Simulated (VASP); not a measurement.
Write the native input for VASP 6.6.1 that does the following.

```
Task                      : relaxation of the atoms
Functional                : PBE
Dispersion                : D3(BJ)
Potentials or basis       : VASP PAW PBE potentials, release 64 (Hf_pv, S)
Cutoff                    : 450 eV
k mesh                    : 9 × 9 × 1
Occupations               : gaussian, width 0.05 eV
Spin                      : no spin polarisation
Dipole correction         : yes
Atoms held fixed (from 0) : [3, 0, 2, 1, 4, 5]
Further INCAR settings    : ALGO = Normal; EDIFF = 1e-07; NELMDL = -8; IBRION = 2; EDIFFG = -0.003; NSW = 40
```

The structure of HfS2 lies in POSCAR:

```
HfS2
1.0
    3.6183568461      0.0000000000      0.0000000000
   -1.8091784231      3.1335889487      0.0000000000
    0.0000000000      0.0000000000     23.3218295060
Hf S
2 4
Selective dynamics
Direct
    0.0000000000      0.0000000000      0.2553496827  F F T
    0.0000000000      1.0000000000      0.5156479067  F F T
    0.3333333333      0.6666666667      0.3175706637  F F T
    0.6666666667      0.3333333333      0.1929522724  F F F
    0.3333333333      1.6666666667      0.5780427943  F F T
    0.6666666667      1.3333333333      0.4534275532  F F T
```

This cell differs from its parent crystal: layers slid over each other.

These files were run (other wordings do the same):

INCAR

```
  ALGO = Normal
  DIPOL = 0.5 0.5 0.385
  EDIFF = 1E-7
  EDIFFG = -0.003
  ENCUT = 450
  GGA = PE
  GGA_COMPAT = F
  IBRION = 2
  IDIPOL = 3
  ISIF = 2
  ISMEAR = 0
  IVDW = 12
  LASPH = T
  LCHARG = F
  LDIPOL = T
  LREAL = F
  LWAVE = F
  NELM = 120
  NELMDL = -8
  NELMIN = 4
  NSW = 40
  PREC = Accurate
  SIGMA = 0.05
```

KPOINTS

```
k-points
0
Gamma
  9 9 1
```

Potentials or basis: VASP PAW PBE potentials, release 64 (Hf_pv, S).

Command:

```sh
$ cat potpaw_PBE.64/Hf_pv/POTCAR potpaw_PBE.64/S/POTCAR > POTCAR
$ mpirun -np 1 vasp_std > vasp.out
```

Results of the run:

| Property | Result |
| --- | --- |
| Energy gained by relaxing | 2.7 meV/atom |
| Ionic steps | 28 |
| Band gap on the k mesh | 1.21 eV (least direct gap 2.03 eV) |
| Dispersion energy per atom | -0.281 eV |

Caveat: the cell differs from its parent crystal (layers slid over each other); spin-orbit coupling is left out, which moves the levels of the heavy elements.

Wall time 50 min on 1 thread of Intel Xeon 8259CL, on a shared host, peak memory 0.4 GiB.
